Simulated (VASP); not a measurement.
# Hf6C7 (an interface model) in VASP: single point with PBEsol+D3(BJ)

Aim: the single point of Hf6C7 (an interface model) with PBEsol+D3(BJ).

Everything below comes from runs of VASP 6.6.1. Logs are shortened: lines on timing, memory, paths and dates and some standing lists are left out, and cuts for length are marked.

### 1 The cell of the first run

The cell holds layers of an interface, 26 atoms: a = 6.504 Å, b = 6.504 Å, c = 21.830 Å, α = 90.00°, β = 90.00°, γ = 120.00°.

### 2 Single point, PBEsol+D3(BJ)

File INCAR:

```
  PREC = Accurate
  ENCUT = 520
  EDIFF = 1E-6
  ISMEAR = 1
  SIGMA = 0.1
  LREAL = F
  LASPH = T
  NELM = 120
  ALGO = Normal
  ISIF = 2
  LWAVE = F
  LCHARG = T
  LDIPOL = T
  IDIPOL = 3
  DIPOL = 0.5 0.5 0.542
  GGA = PS
  IVDW = 12
  LELF = T
  LVHAR = T
  LVACPOTAV = T
  NBANDS = 107
  GGA_COMPAT = F
  NELMDL = -8
```

File KPOINTS:

```
regular mesh
0
Gamma
  4 4 1
```

File POSCAR:

```
Hf6C7
1.0
    6.1459256287      2.1290110897      0.0000000000
   -4.9167405030      4.2580221794      0.0000000000
    0.0000000000      0.0000000000     21.8302564866
Hf C
12 14
Direct
    0.3333333333      0.1666666667      0.3206558752
    0.3333333333      0.6666666667      0.3206558752
    0.8333333333      0.1666666667      0.3206558752
    0.8333333333      0.6666666667      0.3206558752
    0.1666666667      0.3333333333      0.4272437903
    0.1702830517      0.8275348484      0.4257860549
    0.6572517967      0.3297169483      0.4257860549
    0.6724651516      0.8427482033      0.4257860549
    0.3134241668      0.1456944944      0.5409792912
    0.3543055056      0.6677296724      0.5409792912
    0.8322703276      0.1865758332      0.5409792912
    0.8333333333      0.6666666667      0.5353636918
    0.2629560616      0.9524889741      0.6415594007
    0.4046589790      0.3788901888      0.6368400558
    0.5475110259      0.8104670876      0.6415594007
    0.6895329124      0.2370439384      0.6415594007
    0.8333333333      0.6666666667      0.6401678598
    0.9742312098      0.0953410210      0.6368400558
    0.1211098112      0.5257687902      0.6368400558
    0.3105082836      0.7613498432      0.6444028525
    0.4508415595      0.1894917164      0.6444028525
    0.5963122746      0.6203633522      0.6349152343
    0.7386501568      0.0491584405      0.6444028525
    0.8796366478      0.4759489225      0.6349152343
    0.0240510775      0.9036877254      0.6349152343
    0.1666666667      0.3333333333      0.6341412758
```

Potentials or basis: VASP PAW PBE potentials, release 64 (Hf_pv, C).

Started as:

```bash
> cat potpaw_PBE.64/Hf_pv/POTCAR potpaw_PBE.64/C/POTCAR > POTCAR
> mpirun -np 1 vasp_std > vasp.out
```

OUTCAR:

```text
PREC = Accurate
   ENCUT = 520
   EDIFF = 1E-6
   ISMEAR = 1
   LREAL = F
   LASPH = T
   NELM = 120
   ISIF = 2
   GGA = PS
   IVDW = 12
   NELMDL = -8
 IVDW          = 12

 ion  position               nearest neighbor table
   1  0.333  0.167  0.321-   7 2.93   6 2.99   5 2.99   3 3.25   3 3.25   4 3.25   4 3.25   2 3.25
                             2 3.25
   2  0.333  0.667  0.321-   6 2.93   8 2.99   5 2.99   4 3.25   4 3.25   3 3.25   3 3.25   1 3.25
                             1 3.25
   3  0.833  0.167  0.321-   8 2.93   7 2.99   5 2.99   1 3.25   1 3.25   2 3.25   2 3.25   4 3.25
                             4 3.25
   4  0.833  0.667  0.321-   8 2.98   7 2.98   6 2.98   2 3.25   2 3.25   1 3.25   1 3.25   3 3.25
                             3 3.25
   5  0.167  0.333  0.427-   1 2.99   3 2.99   2 2.99   9 3.12  10 3.12  11 3.12   7 3.20   8 3.20
                             6 3.20   6 3.30   8 3.30   7 3.30
   6  0.170  0.828  0.426-   2 2.93   4 2.98   1 2.99  12 3.05   9 3.09  10 3.18   5 3.20   8 3.22
                             7 3.22   8 3.29   7 3.29   5 3.30
   7  0.657  0.330  0.426-   1 2.93   4 2.98   3 2.99  12 3.05  11 3.09   9 3.18   5 3.20   6 3.22
                             8 3.22   6 3.29   8 3.29   5 3.30
   8  0.672  0.843  0.426-   3 2.93   4 2.98   2 2.99  12 3.05  10 3.09  11 3.18   5 3.20   6 3.22
                             7 3.22   6 3.29   7 3.29   5 3.30
   9  0.313  0.146  0.541-  21 2.39  13 2.47  14 2.48  25 2.69  26 2.78  18 2.94   6 3.09   5 3.12
                            12 3.12   7 3.18  11 3.25  10 3.25  11 3.27  10 3.27  12 3.39
  10  0.354  0.668  0.541-  20 2.39  15 2.47  19 2.48  22 2.69  26 2.78  14 2.94   8 3.09   5 3.12
                            12 3.12   6 3.18  11 3.25   9 3.25  11 3.27   9 3.27  12 3.39
  11  0.832  0.187  0.541-  23 2.39  16 2.47  18 2.48  24 2.69  26 2.78  19 2.94   7 3.09   5 3.12
                            12 3.12   8 3.18   9 3.25  10 3.25   9 3.27  10 3.27  12 3.39
  12  0.833  0.667  0.535-  17 2.29  22 2.59  25 2.59  24 2.59   8 3.05   7 3.05   6 3.05  10 3.12
                             9 3.12  11 3.12  11 3.39   9 3.39  10 3.39
  13  0.263  0.952  0.642-  21 1.41  20 1.42  25 1.43   9 2.47
  14  0.405  0.379  0.637-  21 1.42  26 1.42  22 1.44   9 2.48  10 2.94
  15  0.548  0.810  0.642-  20 1.41  23 1.42  22 1.43  10 2.47
  16  0.690  0.237  0.642-  23 1.41  21 1.42  24 1.43  11 2.47
  17  0.833  0.667  0.640-  22 1.42  25 1.42  24 1.42  12 2.29
  18  0.974  0.095  0.637-  23 1.42  26 1.42  25 1.44  11 2.48   9 2.94
  19  0.121  0.526  0.637-  20 1.42  26 1.42  24 1.44  10 2.48  11 2.94
  20  0.311  0.761  0.644-  15 1.41  19 1.42  13 1.42  10 2.39
  21  0.451  0.189  0.644-  13 1.41  14 1.42  16 1.42   9 2.39
  22  0.596  0.620  0.635-  17 1.42  15 1.43  14 1.44  12 2.59  10 2.69
  23  0.739  0.049  0.644-  16 1.41  18 1.42  15 1.42  11 2.39
  24  0.880  0.476  0.635-  17 1.42  16 1.43  19 1.44  12 2.59  11 2.69
  25  0.024  0.904  0.635-  17 1.42  13 1.43  18 1.44  12 2.59   9 2.69
  26  0.167  0.333  0.634-  14 1.42  18 1.42  19 1.42   9 2.78  10 2.78  11 2.78

  LATTYP: Found a hexagonal cell.
 ALAT       =     6.5042363159
 C/A-ratio  =     3.3563135511

  Lattice vectors:

 A1 = (   6.1459256287,   2.1290110897,   0.0000000000)
 A2 = (  -4.9167405030,   4.2580221794,   0.0000000000)
 A3 = (   0.0000000000,   0.0000000000,  21.8302564866)

Analysis of symmetry for initial positions (statically):
=====================================================================
 Subroutine PRICEL returns:
 Original cell was already a primitive cell.

 Routine SETGRP: Setting up the symmetry group for a
 hexagonal supercell.

 Subroutine GETGRP returns: Found  3 space group operations
 (whereof  1 operations were pure point group operations)
 out of a pool of 24 trial point group operations.

The static configuration has the point symmetry C_1 .
 The point group associated with its full space group is C_3 .

Analysis of symmetry for dynamics (positions and initial velocities):
=====================================================================
 Subroutine PRICEL returns:
 Original cell was already a primitive cell.

 Routine SETGRP: Setting up the symmetry group for a
 hexagonal supercell.

 Subroutine GETGRP returns: Found  3 space group operations
 (whereof  1 operations were pure point group operations)
 out of a pool of 24 trial point group operations.

The dynamic configuration has the point symmetry C_1 .
 The point group associated with its full space group is C_3 .

 Subroutine INISYM returns: Found  3 space group operations
 (whereof  1 operations are pure point group operations),
 and found     1 'primitive' translations

----------------------------------------------------------------------------------------

                                     Primitive cell

  volume of cell :     799.8013

  direct lattice vectors                    reciprocal lattice vectors
     6.145925629  2.129011090  0.000000000     0.116221015  0.134200469  0.000000000
    -4.916740503  4.258022179  0.000000000    -0.058110507  0.167750586  0.000000000
     0.000000000  0.000000000 21.830256487     0.000000000  0.000000000  0.045807982

  length of vectors
     6.504236316  6.504236316 21.830256487     0.177530533  0.177530533  0.045807982

  position of ions in fractional coordinates (direct lattice)
     0.333333333  0.166666667  0.320655875
     0.333333333  0.666666667  0.320655875
     0.833333333  0.166666667  0.320655875
     0.833333333  0.666666667  0.320655875
     0.166666667  0.333333333  0.427243790
     0.170283052  0.827534848  0.425786055
[... 18 lines left out ...]
     0.024051077  0.903687725  0.634915234
     0.166666667  0.333333333  0.634141276

  ion indices of the primitive-cell ions
   primitive index   ion index
                 1           1
                 2           2
                 3           3
                 4           4
                 5           5
                 6           6
[... 18 lines left out ...]
                25          25
                26          26

----------------------------------------------------------------------------------------

 KPOINTS: regular mesh

Automatic generation of k-mesh.
 Grid dimensions read from file:
 generate k-points for:    4    4    1

 Generating k-lattice:

  Cartesian coordinates                     Fractional coordinates (reciprocal lattice)
     0.029055254  0.033550117  0.000000000     0.250000000  0.000000000  0.000000000
    -0.014527627  0.041937646  0.000000000     0.000000000  0.250000000  0.000000000
     0.000000000  0.000000000  0.045807982     0.000000000  0.000000000  1.000000000

  Length of vectors
     0.044382633  0.044382633  0.045807982

  Shift w.r.t. Gamma in fractional coordinates (k-lattice)
     0.000000000  0.000000000  0.000000000

 Subroutine IBZKPT returns following result:
 ===========================================

 Found      4 irreducible k-points:

 Following reciprocal coordinates:
            Coordinates               Weight
  0.000000  0.000000  0.000000      1.000000
  0.250000  0.000000  0.000000      6.000000
  0.500000  0.000000  0.000000      3.000000
  0.250000  0.250000  0.000000      6.000000
   k-points           NKPTS =      4   k-points in BZ     NKDIM =      4   number of bands    NBANDS=    107
   number of dos      NEDOS =    301   number of ions     NIONS =     26
   total plane-waves  NPLWV = 373248
   dimension x,y,z NGX =    48 NGY =   48 NGZ =  162
   dimension x,y,z NGXF=    96 NGYF=   96 NGZF=  324
   ions per type =              12  14
   NGX,Y,Z   is equivalent  to a cutoff of  12.27, 12.27, 12.34 a.u.
   NGXF,Y,Z  is equivalent  to a cutoff of  24.54, 24.54, 24.67 a.u.
 SYSTEM =  unknown system
   PREC   = accura    normal or accurate (medium, high low for compatibility)
   ISTART =      0    job   : 0-new  1-cont  2-samecut
   ICHARG =      2    charge: 1-file 2-atom 10-const
   ISPIN  =      1    spin polarized calculation?
   LNONCOLLINEAR =      F non collinear calculations
   LSORBIT =      F    spin-orbit coupling
   LASPH  =      T    aspherical Exc in radial PAW
   ENCUT  =  520.0 eV  38.22 Ry    6.18 a.u.  12.09 12.09 40.59*2*pi/ulx,y,z
   NELM   =    120;   NELMIN=  2; NELMDL= -8     # of ELM steps
   EDIFF  = 0.1E-05   stopping-criterion for ELM
   LREAL  =      F    real-space projection
   EDIFFG = 0.1E-04   stopping-criterion for IOM
   NSW    =      0    number of steps for IOM
   IBRION =     -1    ionic relax: 0-MD 1-quasi-New 2-CG
   NFREE  =      0    steps in history (QN), initial steepest desc. (CG)
   ISIF   =      2    stress and relaxation
   ISYM   =      2    0-nonsym 1-usesym 2-fastsym
   POTIM  = 0.5000    time-step for ionic-motion
   TEBEG  =    0.0;   TEEND  =   0.0 temperature during run
   PSTRESS=    0.0 pullay stress
   NELECT =     176.0000    total number of electrons
   NUPDOWN=      -1.0000    fix difference up-down
   EMIN   =  10.00;   EMAX   =-10.00  energy-range for DOS
   EFERMI =   0.00;   METHOD = LEGACY
   ISMEAR =     1;   SIGMA  =   0.10  broadening in eV -4-tet -1-fermi 0-gaus
   EFERMI_NEDOS =   21; number of points for ismear=-14 and -15
   IALGO  =     38    algorithm
   IMIX   =      4    mixing-type and parameters
     AMIX     =   0.40;   BMIX     =  1.00
     AMIX_MAG =   1.60;   BMIX_MAG =  1.00
  volume/ion in A,a.u.               =      30.76       207.59
  Fermi-wavevector in a.u.,A,eV,Ry     =   0.988367  1.867743 13.291121  0.976870
  Thomas-Fermi vector in A             =   2.119889
   LORBIT       =      0    0 simple, 1 ext, 2 COOP (PROOUT), +10 PAW based schemes
   GGA     = PS    functional components
   LHFCALC =     F    Hartree Fock is set to
   AEXX    =    0.0000 exact exchange contribution
   IVDW    =    12    specifies the selected vdW correction
   LEPSILON=     F    determine dielectric tensor
   LRPA    =     F    only Hartree local field effects (RPA)
 non-spin polarized calculation
 Methfessel and Paxton  Order N= 1 SIGMA  =   0.10
  energy-cutoff  :      520.00
  volume of cell :      799.80
 maximum number of plane-waves:     21544
   NGX = 25   NGY = 25   NGZ = 81

 dipolmoment           0.000000      0.000000      1.995272 electrons x Angstroem

 number of electron     175.9999999 magnetization

 dipolmoment           0.000000      0.000000     -0.132493 electrons x Angstroem

 Free energy of the ion-electron system (eV)
  ---------------------------------------------------
  ext. energy  EPLUGINS =         0.00000000
  ---------------------------------------------------
  free energy    TOTEN  =      -255.42577708 eV

  energy without entropy =     -255.43573903  energy(sigma->0) =     -255.42909773

 E-fermi :   0.4006     XC(G=0):  -5.8797

 val. band max:        0.3860971381   @ k =   0.2500   0.0000   0.0000
 cond. band min:       0.4047601261   @ k =   0.5000   0.0000   0.0000
 fundamental gap:      0.0186629879
 Fermi energy:         0.4005898408

 k-point     1 :       0.0000    0.0000    0.0000
  band No.  band energies     occupation
      1     -30.6635      2.00000
      2     -30.5943      2.00000
      3     -30.5943      2.00000
      4     -30.5879      2.00000
      5     -30.5488      2.00000
      6     -30.5363      2.00000
[... 401 lines left out ...]
     99       1.7927     -0.00000
    100       1.8114     -0.00000
 [bands above 100 left out]

------------------------ aborting loop because EDIFF is reached ----------------------------------------

 Edisp (eV)   -5.61390

 E8    (eV) :    -4.0137

  FORCE on cell =-STRESS in cart. coord.  units (eV):
  Direction    XX          YY          ZZ          XY          YZ          ZX
  --------------------------------------------------------------------------------------
  -------------------------------------------------------------------------------------
  Total      -6.00877    -6.00877    -1.27941     0.00000     0.00000    -0.00000
  in kB     -12.03689   -12.03689    -2.56294     0.00000     0.00000    -0.00000
  external pressure =       -8.88 kB  Pullay stress =        0.00 kB

 VOLUME and BASIS-vectors are now :
 -----------------------------------------------------------------------------
  energy-cutoff  :      520.00
  volume of cell :      799.80
      direct lattice vectors                 reciprocal lattice vectors
     6.145925629  2.129011090  0.000000000     0.116221015  0.134200469  0.000000000
    -4.916740503  4.258022179  0.000000000    -0.058110507  0.167750586  0.000000000
     0.000000000  0.000000000 21.830256487     0.000000000  0.000000000  0.045807982

 POSITION                                       TOTAL-FORCE (eV/Angst)
 -----------------------------------------------------------------------------------
      1.22919      1.41934      7.00000        -0.074744     -0.132861      0.042714
     -1.22919      3.54835      7.00000         0.152433      0.001700      0.042714
      4.30215      2.48385      7.00000        -0.077689      0.131161      0.042714
      1.84378      4.61286      7.00000         0.000000      0.000000      0.075666
     -0.61459      1.77418      9.32684         0.000000      0.000000     -0.037195
     -3.02223      3.88620      9.29502        -0.005305      0.007517     -0.037403
[... 18 lines left out ...]
     -4.29538      3.89913     13.86036         0.003397      0.035990     -0.035294
     -0.61459      1.77418     13.84347         0.000000      0.000000     -0.000386
 -----------------------------------------------------------------------------------
    total drift:                                0.000001     -0.000001      0.000115

  FREE ENERGIE OF THE ION-ELECTRON SYSTEM (eV)
  ---------------------------------------------------
  free  energy   TOTEN  =      -261.0396779831 eV

  energy  without entropy=     -261.0496399268  energy(sigma->0) =     -261.04299863

 vacuum level on the upper side and lower side of the slab         4.180         4.828
```

Wall time 44 min (1 thread of Oxide Virtual Turin-like, shared host); peak memory 0.83 GiB.

What came out:

| Item | Value |
| --- | --- |
| Free energy | -261.0397 eV |
| Largest force | 0.158 eV/Å |
| Band gap on the k mesh | zero (bands 88 and 89 overlap by 0.62 eV) |
| Dispersion energy per atom | -0.216 eV |

Forces on the atoms (eV/Å):
```
Hf  -0.075 -0.133  0.043
Hf   0.152  0.002  0.043
Hf  -0.078  0.131  0.043
Hf   0.000  0.000  0.076
Hf   0.000  0.000 -0.037
Hf  -0.005  0.008 -0.037
Hf   0.009  0.001 -0.037
Hf  -0.004 -0.008 -0.037
Hf  -0.015  0.009  0.051
Hf  -0.001 -0.018  0.051
Hf   0.016  0.008  0.051
Hf   0.000  0.000  0.012
C    0.014  0.018 -0.009
C   -0.001 -0.016 -0.024
C   -0.022  0.003 -0.009
C    0.008 -0.021 -0.009
C    0.000  0.000  0.002
C   -0.013  0.009 -0.024
C    0.014  0.007 -0.024
C    0.018  0.001 -0.006
C   -0.008 -0.017 -0.006
C   -0.033 -0.015 -0.035
C   -0.010  0.015 -0.006
C    0.029 -0.021 -0.035
C    0.003  0.036 -0.035
C    0.000  0.000  0.000
```

Caveat: the PAW data sets were made with another functional, which shifts forces and pressure a little; spin-orbit coupling is left out, which moves the levels of the heavy elements.
